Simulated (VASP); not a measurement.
The system is TmSb2Cl2.

```xyz
5
Lattice="3.9266 0.0000 0.0000 -1.9633 3.4006 0.0000 0.0000 0.0000 11.9600" Properties=species:S:1:pos:R:3 pbc="T T T"
Tm    0.0000    0.0000    0.0000
Sb    0.0000    2.2670    6.8320
Sb    1.9633    1.1335    5.1280
Cl    0.0000    2.2670    1.5022
Cl    1.9633    1.1335   10.4577
```

The cell was generated, and may not be a known phase.

* Program: VASP 6.6.1
* Task: relaxation of cell and atoms
* Functional: PBE
* Potentials or basis: VASP PAW PBE potentials, release 64 (Tm_3, Sb, Cl), 4f in core
* Cutoff: 500 eV
* k mesh: 12 × 12 × 4
* Occupations: gaussian, width 0.1 eV
* Spin: no spin polarisation

At the start: pressure 0.2 GPa; volume 31.94 Å³/atom.

Question: Where does the relaxation end?

Answer: Over 22 steps the energy falls by 2.6 meV/atom and the volume is 33.93 Å³/atom (+6.2 %); space group P-3m1 (No. 164, to 0.1 Å) before and after.

The path:
```
step  energy change (eV)  largest force (eV/Å)  pressure (GPa)  volume (Å³)
   1              0.0000                0.1035            0.21       159.70
   2             -0.0019                0.0941           -0.16       160.65
   3             -0.0020                0.0713           -0.12       160.54
   4             -0.0035                0.0755           -0.02       160.42
   5             -0.0047                0.0823            0.14       160.21
   6             -0.0061                0.0425            0.11       160.97
   7             -0.0069                0.1136            0.02       163.23
   8             -0.0072                0.0887            0.05       162.46
   9             -0.0084                0.0936           -0.06       163.45
  10             -0.0092                0.0997           -0.18       164.64
  11             -0.0091                0.1473           -0.41       167.04
  12             -0.0095                0.1039           -0.28       165.63
  13             -0.0100                0.0960           -0.25       165.83
  14             -0.0113                0.0693           -0.17       166.42
  15             -0.0128                0.0310           -0.01       167.60
  16             -0.0114                0.0940            0.33       169.95
  17             -0.0130                0.0147            0.09       168.22
  18             -0.0130                0.0111            0.08       168.16
  19             -0.0131                0.0128            0.06       168.47
  20             -0.0132                0.0160            0.00       169.41
  21             -0.0132                0.0165           -0.01       169.57
  22             -0.0132                0.0053            0.00       169.65
```

Final structure:
```yaml
crystal:
  lattice:
    - [3.91032, 0.00000, 0.00000]
    - [-1.95516, 3.38644, 0.00000]
    - [0.00000, 0.00000, 12.81138]
  atoms:
    - { symbol: Tm, position: [0.00000, 0.00000, 0.00000] }
    - { symbol: Sb, position: [0.33333, 0.66667, 0.56727] }
    - { symbol: Sb, position: [0.66667, 0.33333, 0.43273] }
    - { symbol: Cl, position: [0.33333, 0.66667, 0.11854] }
    - { symbol: Cl, position: [0.66667, 0.33333, 0.88146] }
```

Caveat: this functional lacks dispersion, which binds layers or chains, so the pressure and a relaxed spacing across them are unreliable; an odd number of electrons without spin polarisation forces a metal; a magnetic or distorted state may lie lower; the run has no spin polarisation.

Cost: the PBE cell relaxation behind this (5 atoms in its input) took 33 min on one MPI rank of Intel Xeon 6975P-C (Granite Rapids). Launch command: `mpirun -np 1 vasp_std > vasp.out`. The host was shared, so the time is rough.
